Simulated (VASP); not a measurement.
# ZrTeSe in VASP: notebook

ZrTeSe is run at these levels: LDA, PBEsol; tasks: single point.

Program: VASP 6.6.1. These are calculated values, not measurements. Logs are shortened: lines on timing, memory, paths and dates and some standing lists are left out, and cuts for length are marked.

### 1 The cell of the first run

The cell holds a slab with vacuum, 3 atoms: a = 3.763 Å, b = 3.763 Å, c = 31.086 Å, α = 90.00°, β = 90.00°, γ = 120.00°.

### 2 Single point, LDA

Contents of INCAR:

```
PREC = Accurate
ENCUT = 520
EDIFF = 1E-6
ISMEAR = -1
SIGMA = 0.02
LREAL = False
LASPH = True
NELM = 60
ALGO = Normal
ISIF = 2
LWAVE = False
LCHARG = True
LDIPOL = True
IDIPOL = 3
DIPOL = 0.5 0.5 0.290
GGA = CA
LELF = True
LVHAR = True
LVACPOTAV = True
NBANDS = 19
```

Contents of KPOINTS:

```
regular mesh
0
Gamma
  12 12 1
```

Contents of POSCAR:

```
ZrTeSe
1.0
    3.7626962166      0.0000000000      0.0000000000
   -1.8813481083      3.2585905103      0.0000000000
    0.0000000000      0.0000000000     31.0863133048
Zr Se Te
1 1 1
Direct
    0.0000000000      0.0000000000      0.2938642345
    0.3333333333      0.6666666667      0.3417483061
    0.6666666667      0.3333333333      0.2329368991
```

Potentials or basis: VASP PAW LDA potentials, release 64 (Zr_sv, Se, Te).

On the command line:

```
$ cat potpaw_LDA.64/Zr_sv/POTCAR potpaw_LDA.64/Se/POTCAR potpaw_LDA.64/Te/POTCAR > POTCAR
$ mpirun -np 1 vasp_std > vasp.out
```

OUTCAR:

```text
PREC = Accurate
   ENCUT = 520
   EDIFF = 1E-6
   ISMEAR = -1
   LREAL = False
   LASPH = True
   NELM = 60
   ISIF = 2
   GGA = CA

 ion  position               nearest neighbor table
   1  0.000  0.000  0.294-   2 2.63   2 2.63   2 2.63   3 2.88   3 2.88   3 2.88
   2  0.333  0.667  0.342-   1 2.63   1 2.63   1 2.63
   3  0.667  0.333  0.233-   1 2.88   1 2.88   1 2.88

  LATTYP: Found a hexagonal cell.
 ALAT       =     3.7626962166
 C/A-ratio  =     8.2617122179

  Lattice vectors:

 A1 = (   3.7626962166,   0.0000000000,   0.0000000000)
 A2 = (  -1.8813481083,   3.2585905103,   0.0000000000)
 A3 = (   0.0000000000,   0.0000000000,  31.0863133048)

Analysis of symmetry for initial positions (statically):
=====================================================================
 Subroutine PRICEL returns:
 Original cell was already a primitive cell.

 Routine SETGRP: Setting up the symmetry group for a
 hexagonal supercell.

 Subroutine GETGRP returns: Found  6 space group operations
 (whereof  6 operations were pure point group operations)
 out of a pool of 24 trial point group operations.

The static configuration has the point symmetry C_3v.

Analysis of symmetry for dynamics (positions and initial velocities):
=====================================================================
 Subroutine PRICEL returns:
 Original cell was already a primitive cell.

 Routine SETGRP: Setting up the symmetry group for a
 hexagonal supercell.

 Subroutine GETGRP returns: Found  6 space group operations
 (whereof  6 operations were pure point group operations)
 out of a pool of 24 trial point group operations.

The dynamic configuration has the point symmetry C_3v.

 Subroutine INISYM returns: Found  6 space group operations
 (whereof  6 operations are pure point group operations),
 and found     1 'primitive' translations

----------------------------------------------------------------------------------------

                                     Primitive cell

  volume of cell :     381.1520

  direct lattice vectors                    reciprocal lattice vectors
     3.762696217  0.000000000  0.000000000     0.265766871  0.153440575  0.000000000
    -1.881348108  3.258590510  0.000000000     0.000000000  0.306881149  0.000000000
     0.000000000  0.000000000 31.086313305     0.000000000  0.000000000  0.032168498

  length of vectors
     3.762696217  3.762696217 31.086313305     0.306881149  0.306881149  0.032168498

  position of ions in fractional coordinates (direct lattice)
     0.000000000  0.000000000  0.293864234
     0.333333333  0.666666667  0.341748306
     0.666666667  0.333333333  0.232936899

  ion indices of the primitive-cell ions
   primitive index   ion index
                 1           1
                 2           2
                 3           3

----------------------------------------------------------------------------------------

 KPOINTS: regular mesh

Automatic generation of k-mesh.
 Grid dimensions read from file:
 generate k-points for:   12   12    1

 Generating k-lattice:

  Cartesian coordinates                     Fractional coordinates (reciprocal lattice)
     0.022147239  0.012786715  0.000000000     0.083333333  0.000000000  0.000000000
     0.000000000  0.025573429  0.000000000     0.000000000  0.083333333  0.000000000
     0.000000000  0.000000000  0.032168498     0.000000000  0.000000000  1.000000000

  Length of vectors
     0.025573429  0.025573429  0.032168498

  Shift w.r.t. Gamma in fractional coordinates (k-lattice)
     0.000000000  0.000000000  0.000000000

 Subroutine IBZKPT returns following result:
 ===========================================

 Found     19 irreducible k-points:

 Following reciprocal coordinates:
            Coordinates               Weight
  0.000000  0.000000  0.000000      1.000000
  0.083333  0.000000  0.000000      6.000000
  0.166667  0.000000  0.000000      6.000000
  0.250000  0.000000  0.000000      6.000000
  0.333333  0.000000  0.000000      6.000000
  0.416667  0.000000  0.000000      6.000000
[... 11 lines left out ...]
  0.333333  0.250000  0.000000     12.000000
  0.333333  0.333333  0.000000      2.000000
   k-points           NKPTS =     19   k-points in BZ     NKDIM =     19   number of bands    NBANDS=     19
   number of dos      NEDOS =    301   number of ions     NIONS =      3
   total plane-waves  NPLWV = 188160
   dimension x,y,z NGX =    28 NGY =   28 NGZ =  240
   dimension x,y,z NGXF=    56 NGYF=   56 NGZF=  480
   ions per type =               1   1   1
   NGX,Y,Z   is equivalent  to a cutoff of  12.37, 12.37, 12.83 a.u.
   NGXF,Y,Z  is equivalent  to a cutoff of  24.74, 24.74, 25.67 a.u.
 SYSTEM =  unknown system
   PREC   = accura    normal or accurate (medium, high low for compatibility)
   ISTART =      0    job   : 0-new  1-cont  2-samecut
   ICHARG =      2    charge: 1-file 2-atom 10-const
   ISPIN  =      1    spin polarized calculation?
   LNONCOLLINEAR =      F non collinear calculations
   LSORBIT =      F    spin-orbit coupling
   LASPH  =      T    aspherical Exc in radial PAW
   ENCUT  =  520.0 eV  38.22 Ry    6.18 a.u.   7.00  7.00 57.80*2*pi/ulx,y,z
   NELM   =     60;   NELMIN=  2; NELMDL= -5     # of ELM steps
   EDIFF  = 0.1E-05   stopping-criterion for ELM
   LREAL  =      F    real-space projection
   EDIFFG = 0.1E-04   stopping-criterion for IOM
   NSW    =      0    number of steps for IOM
   IBRION =     -1    ionic relax: 0-MD 1-quasi-New 2-CG
   NFREE  =      0    steps in history (QN), initial steepest desc. (CG)
   ISIF   =      2    stress and relaxation
   ISYM   =      2    0-nonsym 1-usesym 2-fastsym
   POTIM  = 0.5000    time-step for ionic-motion
   TEBEG  =    0.0;   TEEND  =   0.0 temperature during run
   PSTRESS=    0.0 pullay stress
   NELECT =      24.0000    total number of electrons
   NUPDOWN=      -1.0000    fix difference up-down
   EMIN   =  10.00;   EMAX   =-10.00  energy-range for DOS
   EFERMI =   0.00;   METHOD = LEGACY
   ISMEAR =    -1;   SIGMA  =   0.02  broadening in eV -4-tet -1-fermi 0-gaus
   EFERMI_NEDOS =   21; number of points for ismear=-14 and -15
   IALGO  =     38    algorithm
   IMIX   =      4    mixing-type and parameters
     AMIX     =   0.40;   BMIX     =  1.00
     AMIX_MAG =   1.60;   BMIX_MAG =  1.00
  volume/ion in A,a.u.               =     127.05       857.38
  Fermi-wavevector in a.u.,A,eV,Ry     =   0.651297  1.230773  5.771428  0.424188
  Thomas-Fermi vector in A             =   1.720852
   LORBIT       =      0    0 simple, 1 ext, 2 COOP (PROOUT), +10 PAW based schemes
   GGA     = CA    functional components
   LHFCALC =     F    Hartree Fock is set to
   AEXX    =    0.0000 exact exchange contribution
   IVDW    =     0    specifies the selected vdW correction
   LEPSILON=     F    determine dielectric tensor
   LRPA    =     F    only Hartree local field effects (RPA)
 non-spin polarized calculation
  energy-cutoff  :      520.00
  volume of cell :      381.15
 maximum number of plane-waves:     10307
 NGX is ok and might be reduce to    28
   NGX = 13   NGY = 13   NGZ =115

 dipolmoment           0.000000      0.000000     -0.007419 electrons x Angstroem

 number of electron      24.0000001 magnetization

 dipolmoment           0.000000      0.000000      0.002498 electrons x Angstroem

 Free energy of the ion-electron system (eV)
  ---------------------------------------------------
  ext. energy  EPLUGINS =         0.00000000
  ---------------------------------------------------
  free energy    TOTEN  =       -20.41046322 eV

  energy without entropy =      -20.40858646  energy(sigma->0) =      -20.40952484

 E-fermi :  -2.7857     XC(G=0):  -2.4457

 val. band max:       -2.8037262399   @ k =   0.4167   0.0000   0.0000
 cond. band min:      -2.7496622287   @ k =   0.0833   0.0000   0.0000
 fundamental gap:      0.0540640112
 Fermi energy:        -2.7857459445

 k-point     1 :       0.0000    0.0000    0.0000
  band No.  band energies     occupation
      1     -51.9628      2.00000
      2     -30.1891      2.00000
      3     -30.0953      2.00000
      4     -30.0953      2.00000
      5     -16.1024      2.00000
      6     -14.2272      2.00000
[... 11 lines left out ...]
     18       1.4586      0.00000
     19       1.9665      0.00000

 k-point     2 :       0.0833    0.0000    0.0000
  band No.  band energies     occupation
      1     -51.9619      2.00000
      2     -30.1858      2.00000
      3     -30.1093      2.00000
      4     -30.0983      2.00000
      5     -16.0549      2.00000
      6     -14.1835      2.00000
[... 11 lines left out ...]
     18       1.5226      0.00000
     19       2.1160      0.00000

 k-point     3 :       0.1667    0.0000    0.0000
  band No.  band energies     occupation
      1     -51.9592      2.00000
      2     -30.1777      2.00000
      3     -30.1466      2.00000
      4     -30.1066      2.00000
      5     -15.9273      2.00000
      6     -14.0517      2.00000
[... 11 lines left out ...]
     18       2.0221      0.00000
     19       2.4773      0.00000

 k-point     4 :       0.2500    0.0000    0.0000
  band No.  band energies     occupation
      1     -51.9556      2.00000
      2     -30.2016      2.00000
      3     -30.1617      2.00000
      4     -30.1179      2.00000
      5     -15.7599      2.00000
      6     -13.8354      2.00000
[... 297 lines left out ...]
     18       3.2600      0.00000
     19       3.6690      0.00000

 k-point    18 :       0.3333    0.2500    0.0000
  band No.  band energies     occupation
      1     -51.9470      2.00000
      2     -30.2644      2.00000
      3     -30.2016      2.00000
      4     -30.1329      2.00000
      5     -15.3929      2.00000
      6     -13.1026      2.00000
[... 11 lines left out ...]
     18       3.0407      0.00000
     19       3.8630      0.00000

 k-point    19 :       0.3333    0.3333    0.0000
  band No.  band energies     occupation
      1     -51.9465      2.00000
      2     -30.2463      2.00000
      3     -30.2281      2.00000
      4     -30.1313      2.00000
      5     -15.3716      2.00000
      6     -13.0545      2.00000
[... 11 lines left out ...]
     18       2.9805      0.00000
     19       4.2882      0.00000

------------------------ aborting loop because EDIFF is reached ----------------------------------------

 vacuum level on the upper side and lower side of the slab       (xc-potential included)        -0.121        -0.152

  FORCE on cell =-STRESS in cart. coord.  units (eV):
  Direction    XX          YY          ZZ          XY          YZ          ZX
  --------------------------------------------------------------------------------------
  -------------------------------------------------------------------------------------
  Total        0.0860014      0.0860014      0.1297205      0.0000000      0.0000000      0.0000000
  in kB        0.3615079      0.3615079      0.5452820      0.0000000      0.0000000      0.0000000
  external PRESSURE =       0.4227660 kB  Pullay stress =       0.0000000 kB

 VOLUME and BASIS-vectors are now :
 -----------------------------------------------------------------------------
  energy-cutoff  :      520.00
  volume of cell :      381.15
      direct lattice vectors                 reciprocal lattice vectors
     3.762696217  0.000000000  0.000000000     0.265766871  0.153440575  0.000000000
    -1.881348108  3.258590510  0.000000000     0.000000000  0.306881149  0.000000000
     0.000000000  0.000000000 31.086313305     0.000000000  0.000000000  0.032168498

 POSITION                                       TOTAL-FORCE (eV/Angst)
 -----------------------------------------------------------------------------------
      0.00000      0.00000      9.13516        -0.000000      0.000000      0.005378
     -0.00000      2.17239     10.62369        -0.000000      0.000000      0.038839
      1.88135      1.08620      7.24115         0.000000     -0.000000     -0.044218
 -----------------------------------------------------------------------------------
    total drift:                               -0.000000      0.000000     -0.000244

  FREE ENERGIE OF THE ION-ELECTRON SYSTEM (eV)
  ---------------------------------------------------
  free  energy   TOTEN  =       -20.4104632221 eV

  energy  without entropy=      -20.4085864646  energy(sigma->0) =      -20.40952484

 vacuum level on the upper side and lower side of the slab         2.364         2.327
```

Wall time 2.2 min (1 thread of Intel Xeon 6975P-C (Granite Rapids), shared host); peak memory 0.45 GiB.

Results:

```
Free energy                     : -20.4105 eV
Largest force                   : 0.044 eV/Å
Band gap on the k mesh          : zero (band 12 reaches -2.29 eV, above the bottom of band 13 at -2.85 eV)
Work function of the upper face : 5.15 eV
Work function of the lower face : 5.11 eV
```

Forces on the atoms (eV/Å):
```
Zr   0.000  0.000  0.005
Se   0.000  0.000  0.039
Te   0.000  0.000 -0.044
```

Caveat: spin-orbit coupling is left out, which moves the levels of the heavy elements.

(Continued in part 2 of 2.)
